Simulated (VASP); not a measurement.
The system is SrSI.

```
CELL_PARAMETERS angstrom
4.12058 0.00000 0.00000
0.00000 4.12058 0.00000
0.00000 0.00000 9.47950
ATOMIC_POSITIONS crystal
Sr 0.00000 0.50000 0.12000
Sr 0.50000 0.00000 0.88000
S 0.00000 0.00000 0.00000
S 0.50000 0.50000 0.00000
I 0.00000 0.50000 0.67500
I 0.50000 0.00000 0.32500
```

```yaml
Program: VASP 6.6.1
Task: relaxation of the atoms
Functional: PBE
Potentials_or_basis: VASP PAW PBE potentials, release 64 (Sr_sv, S, I)
Cutoff: 520 eV
k_mesh: 8 × 8 × 4
Occupations: fermi-dirac, width 0.1 eV
Spin: no spin polarisation
```

At the start: pressure 30.6 GPa; volume 26.83 Å³/atom.

Task: Where does the relaxation end?

Result: Over 10 steps the energy falls by 1498.0 meV/atom at a fixed cell; space group P4/nmm (No. 129, to 0.1 Å) before and after.

Step by step:
| step | energy change (eV) | largest force (eV/Å) | pressure (GPa) |
| --- | --- | --- | --- |
| 1 | 0.0000 | 9.2626 | 30.57 |
| 2 | -6.2961 | 4.6740 | 16.55 |
| 3 | -8.3677 | 1.3854 | 9.78 |
| 4 | -8.3801 | 1.4273 | 9.48 |
| 5 | -8.5954 | 1.1677 | 8.65 |
| 6 | -8.9633 | 0.2442 | 6.72 |
| 7 | -8.9790 | 0.2947 | 6.34 |
| 8 | -8.9798 | 0.2812 | 6.40 |
| 9 | -8.9882 | 0.0132 | 6.16 |
| 10 | -8.9882 | 0.0026 | 6.15 |

Final structure:
```
CELL_PARAMETERS angstrom
4.12058 0.00000 0.00000
0.00000 4.12058 0.00000
0.00000 0.00000 9.47950
ATOMIC_POSITIONS crystal
Sr 0.00000 0.50000 0.22156
Sr 0.50000 0.00000 0.77844
S 0.00000 0.00000 0.00000
S 0.50000 0.50000 0.00000
I 0.00000 0.50000 0.62830
I 0.50000 0.00000 0.37170
```

Time and hardware: the PBE relaxation behind this (6 atoms in its input) needed 10 min of wall time on 2 MPI ranks of Intel Xeon Platinum 8259CL (Skylake/Cascade Lake). The command was `mpirun -np 2 vasp_std > vasp.out`. The host was shared, so the time is rough.
